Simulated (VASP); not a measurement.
The system is Te.

```
Te
1.0
     4.60135    0.00000    0.00000
    -2.30068    3.98489    0.00000
     0.00000    0.00000    5.90006
Te
3
Direct
  0.25670 0.00000 0.33333
  0.00000 0.25670 0.66667
  0.74330 0.74330 0.00000
```

```yaml
Program: VASP 6.6.1
Task: relaxation of cell and atoms
Functional: PBE
Dispersion: D3(BJ)
Potentials_or_basis: VASP PAW PBE potentials, release 64 (Te)
Cutoff: 600 eV
k_mesh: 6 × 6 × 4
Occupations: fermi-dirac, width 0.02 eV
Spin: no spin polarisation
```

At the start: pressure -1.4 GPa; volume 36.06 Å³/atom.

Where does the relaxation end?

Over 19 steps the energy falls by 38.1 meV/atom and the volume is 32.17 Å³/atom (-10.8 %); space group P3_121 (No. 152, to 0.05 Å).

The path:
| step | energy change (eV) | largest force (eV/Å) | pressure (GPa) | volume (Å³) |
| --- | --- | --- | --- | --- |
| 1 | 0.0000 | 0.2219 | -1.39 | 108.18 |
| 2 | -0.0306 | 0.4329 | 0.26 | 103.37 |
| 3 | -0.0315 | 0.4770 | 0.65 | 102.41 |
| 4 | -0.0554 | 0.4023 | 0.62 | 101.08 |
| 5 | -0.0997 | 0.2128 | 0.89 | 97.09 |
| 6 | -0.0444 | 0.0604 | 3.09 | 89.24 |
| 7 | -0.1038 | 0.1557 | 1.30 | 95.17 |
| 8 | -0.1094 | 0.0445 | -0.88 | 98.46 |
| 9 | -0.1136 | 0.0307 | -0.06 | 97.13 |
| 10 | -0.1136 | 0.0283 | -0.08 | 97.17 |
| 11 | -0.1138 | 0.0237 | -0.09 | 97.07 |
| 12 | -0.1142 | 0.0102 | -0.04 | 96.76 |
| 13 | -0.1141 | 0.0161 | 0.03 | 96.14 |
| 14 | -0.1144 | 0.0003 | 0.03 | 96.52 |
| 15 | -0.1143 | 0.0030 | -0.02 | 96.59 |
| 16 | -0.1143 | 0.0016 | -0.03 | 96.56 |
| 17 | -0.1144 | 0.0007 | -0.03 | 96.54 |
| 18 | -0.1143 | 0.0075 | 0.07 | 96.41 |
| 19 | -0.1144 | 0.0026 | 0.01 | 96.50 |

Final structure:
```cif
data_structure
_symmetry_space_group_name_H-M 'P 1'
_symmetry_Int_Tables_number 1
_cell_length_a 4.3152
_cell_length_b 4.3152
_cell_length_c 5.9840
_cell_angle_alpha 90.000
_cell_angle_beta 90.000
_cell_angle_gamma 120.000
_cell_volume 96.50
loop_
_atom_site_label
_atom_site_type_symbol
_atom_site_fract_x
_atom_site_fract_y
_atom_site_fract_z
_atom_site_occupancy
Te1 Te 0.28328 0.00000 0.33333 1
Te2 Te 0.00000 0.28328 0.66667 1
Te3 Te 0.71672 0.71672 0.00000 1
```

Caveat: pairwise dispersion overbinds metals, which lowers pressure and volume.

The PBE+D3(BJ) cell relaxation behind this (3 atoms in its input) took 3.6 min of wall time on one MPI rank of Intel Xeon 6975P-C (Granite Rapids). Launch command: `mpirun -np 1 vasp_std > vasp.out`. The host was shared with other jobs.
